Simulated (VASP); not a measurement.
# TeRu (F-43m) in VASP: a series of runs

TeRu is run at these levels: PBE; tasks: relaxation of cell and atoms, single point.

Everything below comes from runs of VASP 6.6.1. Logs are shortened: lines on timing, memory, paths and dates and some standing lists are left out, and cuts for length are marked.

**1. The cell of the first run**

It takes space group F-43m (No. 216, cubic). Conventional cell: a = 5.265 Å, b = 5.265 Å, c = 5.265 Å, α = 90.00°, β = 90.00°, γ = 90.00°. Within 3.0 Å of Te (site symmetry -43m) lie 4 Ru at 2.28 Å. Ru (site symmetry -43m) has 4 Te at 2.28 Å within 3.0 Å.

The cell was generated, and may not be a known phase.

**2. Relaxation of cell and atoms, PBE**

INCAR reads:

```
SYSTEM = TeRu
PREC = Accurate ; ENCUT = 500
EDIFF = 1E-7 ; ISMEAR = 0
SIGMA = 0.1 ; LREAL = .False.
LASPH = .True. ; NELM = 120
ALGO = Normal ; ISIF = 3
LWAVE = .False. ; LCHARG = .False.
GGA = PE ; IBRION = 2
NSW = 90 ; EDIFFG = -0.04
GGA_COMPAT = .False. ; NELMIN = 4
```

KPOINTS reads:

```
regular mesh
0
Gamma
  6 6 6
  0 0 0
```

POSCAR reads:

```
TeRu
1.0
    0.0000000000      2.6325466000      2.6325466000
    2.6325466000      0.0000000000      2.6325466000
    2.6325466000      2.6325466000      0.0000000000
Te Ru
1 1
Direct
    0.7500000000      0.7500000000      0.7500000000
    0.5000000000      0.5000000000      0.5000000000
```

Potentials or basis: VASP PAW PBE potentials, release 64 (Te, Ru_pv).

Launch:

```sh
> cat potpaw_PBE.64/Te/POTCAR potpaw_PBE.64/Ru_pv/POTCAR > POTCAR
> mpirun -np 1 vasp_std > vasp.out
```

OUTCAR:

```text
SYSTEM = TeRu
   PREC = Accurate
   ENCUT = 500
   EDIFF = 1E-7
   ISMEAR = 0
   LREAL = .False.
   LASPH = .True.
   NELM = 120
   ISIF = 3
   GGA = PE
   IBRION = 2
   NSW = 90
   EDIFFG = -0.04
   NELMIN = 4

 ion  position               nearest neighbor table
   1  0.750  0.750  0.750-   2 2.28   2 2.28   2 2.28   2 2.28
   2  0.500  0.500  0.500-   1 2.28   1 2.28   1 2.28   1 2.28

  LATTYP: Found a face centered cubic cell.
 ALAT       =     5.2650932000

  Lattice vectors:

 A1 = (   0.0000000000,   2.6325466000,   2.6325466000)
 A2 = (   2.6325466000,   0.0000000000,   2.6325466000)
 A3 = (   2.6325466000,   2.6325466000,   0.0000000000)

Analysis of symmetry for initial positions (statically):
=====================================================================
 Subroutine PRICEL returns:
 Original cell was already a primitive cell.

 Routine SETGRP: Setting up the symmetry group for a
 face centered cubic supercell.

 Subroutine GETGRP returns: Found 24 space group operations
 (whereof 24 operations were pure point group operations)
 out of a pool of 48 trial point group operations.

The static configuration has the point symmetry T_d .

Analysis of symmetry for dynamics (positions and initial velocities):
=====================================================================
 Subroutine PRICEL returns:
 Original cell was already a primitive cell.

 Routine SETGRP: Setting up the symmetry group for a
 face centered cubic supercell.

 Subroutine GETGRP returns: Found 24 space group operations
 (whereof 24 operations were pure point group operations)
 out of a pool of 48 trial point group operations.

The dynamic configuration has the point symmetry T_d .

 Subroutine INISYM returns: Found 24 space group operations
 (whereof 24 operations are pure point group operations),
 and found     1 'primitive' translations

----------------------------------------------------------------------------------------

                                     Primitive cell

  volume of cell :      36.4887

  direct lattice vectors                    reciprocal lattice vectors
     0.000000000  2.632546600  2.632546600    -0.189930161  0.189930161  0.189930161
     2.632546600  0.000000000  2.632546600     0.189930161 -0.189930161  0.189930161
     2.632546600  2.632546600  0.000000000     0.189930161  0.189930161 -0.189930161

  length of vectors
     3.722983105  3.722983105  3.722983105     0.328968689  0.328968689  0.328968689

  position of ions in fractional coordinates (direct lattice)
     0.750000000  0.750000000  0.750000000
     0.500000000  0.500000000  0.500000000

  ion indices of the primitive-cell ions
   primitive index   ion index
                 1           1
                 2           2

----------------------------------------------------------------------------------------

 KPOINTS: regular mesh

Automatic generation of k-mesh.
 Grid dimensions read from file:
 generate k-points for:    6    6    6

 Generating k-lattice:

  Cartesian coordinates                     Fractional coordinates (reciprocal lattice)
    -0.031655027  0.031655027  0.031655027     0.166666667  0.000000000  0.000000000
     0.031655027 -0.031655027  0.031655027     0.000000000  0.166666667  0.000000000
     0.031655027  0.031655027 -0.031655027     0.000000000  0.000000000  0.166666667

  Length of vectors
     0.054828115  0.054828115  0.054828115

  Shift w.r.t. Gamma in fractional coordinates (k-lattice)
     0.000000000  0.000000000  0.000000000

 Subroutine IBZKPT returns following result:
 ===========================================

 Found     16 irreducible k-points:

 Following reciprocal coordinates:
            Coordinates               Weight
  0.000000  0.000000  0.000000      1.000000
  0.166667  0.000000  0.000000      8.000000
  0.333333  0.000000  0.000000      8.000000
  0.500000  0.000000  0.000000      4.000000
  0.166667  0.166667  0.000000      6.000000
  0.333333  0.166667  0.000000     24.000000
[... 8 lines left out ...]
 -0.333333  0.333333  0.166667     24.000000
 -0.333333  0.500000  0.166667     12.000000
   k-points           NKPTS =     16   k-points in BZ     NKDIM =     16   number of bands    NBANDS=     14
   number of dos      NEDOS =    301   number of ions     NIONS =      2
   total plane-waves  NPLWV =  21952
   dimension x,y,z NGX =    28 NGY =   28 NGZ =   28
   dimension x,y,z NGXF=    56 NGYF=   56 NGZF=   56
   ions per type =               1   1
   NGX,Y,Z   is equivalent  to a cutoff of  12.50, 12.50, 12.50 a.u.
   NGXF,Y,Z  is equivalent  to a cutoff of  25.01, 25.01, 25.01 a.u.
 SYSTEM =  TeRu
   PREC   = accura    normal or accurate (medium, high low for compatibility)
   ISTART =      0    job   : 0-new  1-cont  2-samecut
   ICHARG =      2    charge: 1-file 2-atom 10-const
   ISPIN  =      1    spin polarized calculation?
   LNONCOLLINEAR =      F non collinear calculations
   LSORBIT =      F    spin-orbit coupling
   LASPH  =      T    aspherical Exc in radial PAW
   ENCUT  =  500.0 eV  36.75 Ry    6.06 a.u.   6.79  6.79  6.79*2*pi/ulx,y,z
   NELM   =    120;   NELMIN=  4; NELMDL= -5     # of ELM steps
   EDIFF  = 0.1E-06   stopping-criterion for ELM
   LREAL  =      F    real-space projection
   EDIFFG = -.4E-01   stopping-criterion for IOM
   NSW    =     90    number of steps for IOM
   IBRION =      2    ionic relax: 0-MD 1-quasi-New 2-CG
   NFREE  =      1    steps in history (QN), initial steepest desc. (CG)
   ISIF   =      3    stress and relaxation
   ISYM   =      2    0-nonsym 1-usesym 2-fastsym
   POTIM  = 0.5000    time-step for ionic-motion
   TEBEG  =    0.0;   TEEND  =   0.0 temperature during run
   PSTRESS=    0.0 pullay stress
   NELECT =      20.0000    total number of electrons
   NUPDOWN=      -1.0000    fix difference up-down
   EMIN   =  10.00;   EMAX   =-10.00  energy-range for DOS
   EFERMI =   0.00;   METHOD = LEGACY
   ISMEAR =     0;   SIGMA  =   0.10  broadening in eV -4-tet -1-fermi 0-gaus
   EFERMI_NEDOS =   21; number of points for ismear=-14 and -15
   IALGO  =     38    algorithm
   IMIX   =      4    mixing-type and parameters
     AMIX     =   0.40;   BMIX     =  1.00
     AMIX_MAG =   1.60;   BMIX_MAG =  1.00
  volume/ion in A,a.u.               =      18.24       123.12
  Fermi-wavevector in a.u.,A,eV,Ry     =   1.339776  2.531809 24.422443  1.794999
  Thomas-Fermi vector in A             =   2.468141
   LORBIT       =      0    0 simple, 1 ext, 2 COOP (PROOUT), +10 PAW based schemes
   GGA     = PE    functional components
   LHFCALC =     F    Hartree Fock is set to
   AEXX    =    0.0000 exact exchange contribution
   IVDW    =     0    specifies the selected vdW correction
   LEPSILON=     F    determine dielectric tensor
   LRPA    =     F    only Hartree local field effects (RPA)
 conjugate gradient relaxation of ions
 non-spin polarized calculation
 Gauss-broadening in eV      SIGMA  =   0.10
  energy-cutoff  :      500.00
  volume of cell :       36.49
 maximum number of plane-waves:       941
   NGX = 13   NGY = 13   NGZ = 13

--------------------------------------- Ionic step        1  -------------------------------------------

 number of electron      20.0000006 magnetization

 Free energy of the ion-electron system (eV)
  ---------------------------------------------------
  ext. energy  EPLUGINS =         0.00000000
  ---------------------------------------------------
  free energy    TOTEN  =        -9.28826954 eV

  energy without entropy =       -9.28173896  energy(sigma->0) =       -9.28500425

 E-fermi :  11.8939     XC(G=0): -11.8105

 val. band max:       11.7853327002   @ k =  -0.3333   0.3333   0.1667
 cond. band min:      11.9605781054   @ k =   0.5000   0.3333   0.0000
 fundamental gap:      0.1752454052
 Fermi energy:        11.8938704974

 k-point     1 :       0.0000    0.0000    0.0000
  band No.  band energies     occupation
      1     -30.9152      2.00000
      2     -30.9152      2.00000
      3     -30.9152      2.00000
      4      -2.9426      2.00000
      5       5.9315      2.00000
      6       5.9315      2.00000
      7       5.9315      2.00000
      8       9.3003      2.00000
      9       9.3003      2.00000
     10      15.9693      0.00000
     11      17.2821      0.00000
     12      17.2821      0.00000
     13      17.2821      0.00000
     14      19.6157      0.00000
[... 941 lines left out ...]
 POSITION                                       TOTAL-FORCE (eV/Angst)
 -----------------------------------------------------------------------------------
      4.45974      4.45974      4.45974        -0.000000     -0.000000     -0.000000
      2.97316      2.97316      2.97316         0.000000      0.000000      0.000000
 -----------------------------------------------------------------------------------
    total drift:                                0.000000      0.000000     -0.000000

  FREE ENERGIE OF THE ION-ELECTRON SYSTEM (eV)
  ---------------------------------------------------
  free  energy   TOTEN  =       -11.6720585799 eV

  energy  without entropy=      -11.6647343384  energy(sigma->0) =      -11.66839646

--------------------------------------- Ionic step        5  -------------------------------------------

 number of electron      20.0000005 magnetization

 Free energy of the ion-electron system (eV)
  ---------------------------------------------------
  ext. energy  EPLUGINS =         0.00000000
  ---------------------------------------------------
  free energy    TOTEN  =       -11.68704184 eV

  energy without entropy =      -11.67996360  energy(sigma->0) =      -11.68350272

 E-fermi :   7.1111     XC(G=0): -10.1378

 val. band max:        7.0051035698   @ k =  -0.3333   0.3333   0.1667
 cond. band min:       7.1807557537   @ k =   0.5000   0.3333   0.1667
 fundamental gap:      0.1756521839
 Fermi energy:         7.1110532208

 k-point     1 :       0.0000    0.0000    0.0000
  band No.  band energies     occupation
      1     -35.1488      2.00000
      2     -35.1488      2.00000
      3     -35.1488      2.00000
      4      -5.7274      2.00000
      5       2.8108      2.00000
      6       2.8108      2.00000
      7       2.8108      2.00000
      8       5.5689      2.00000
      9       5.5689      2.00000
     10       9.9481      0.00000
     11      10.6734      0.00000
     12      10.6734      0.00000
     13      10.6734      0.00000
     14      13.4437      0.00000
[... 275 lines left out ...]
 POSITION                                       TOTAL-FORCE (eV/Angst)
 -----------------------------------------------------------------------------------
      4.40998      4.40998      4.40998        -0.000000     -0.000000     -0.000000
      2.93999      2.93999      2.93999         0.000000      0.000000      0.000000
 -----------------------------------------------------------------------------------
    total drift:                               -0.000000     -0.000000     -0.000000

  FREE ENERGIE OF THE ION-ELECTRON SYSTEM (eV)
  ---------------------------------------------------
  free  energy   TOTEN  =       -11.6870418352 eV

  energy  without entropy=      -11.6799636042  energy(sigma->0) =      -11.68350272

 reached required accuracy - stopping structural energy minimisation
```

Run time: 45 s. Hardware: 1 thread of Intel Xeon 8481C, shared host; peak memory 0.16 GiB.

Results:

```yaml
Free_energy: -11.6870 eV
Relaxed_volume: 25.41 Å³/atom
Relaxed_cell: a = 4.158 Å, b = 4.158 Å, c = 4.158 Å, α = 60.00°, β = 60.00°, γ = 60.00°
Space_group_after_relaxing_to_0.1_Å: F-43m (No. 216)
Pressure_after_relaxing: 0.2 GPa
Band_gap_on_the_k_mesh: zero (bands 10 and 11 overlap by 3.30 eV)
```

Final structure:
```cif
data_structure
_symmetry_space_group_name_H-M 'P 1'
_symmetry_Int_Tables_number 1
_cell_length_a 4.1578
_cell_length_b 4.1578
_cell_length_c 4.1578
_cell_angle_alpha 60.000
_cell_angle_beta 60.000
_cell_angle_gamma 60.000
_cell_volume 50.82
loop_
_atom_site_label
_atom_site_type_symbol
_atom_site_fract_x
_atom_site_fract_y
_atom_site_fract_z
_atom_site_occupancy
Te1 Te 0.75000 0.75000 0.75000 1
Ru1 Ru 0.50000 0.50000 0.50000 1
```

Caveat: the volume moved by over 15 % at a fixed basis, so the end points are rough; spin-orbit coupling is left out, which moves the levels of the heavy elements.

(Part 1 of 2 ends here.)

The gap in the log of VASP goes by the Fermi energy; the results here count the filled bands.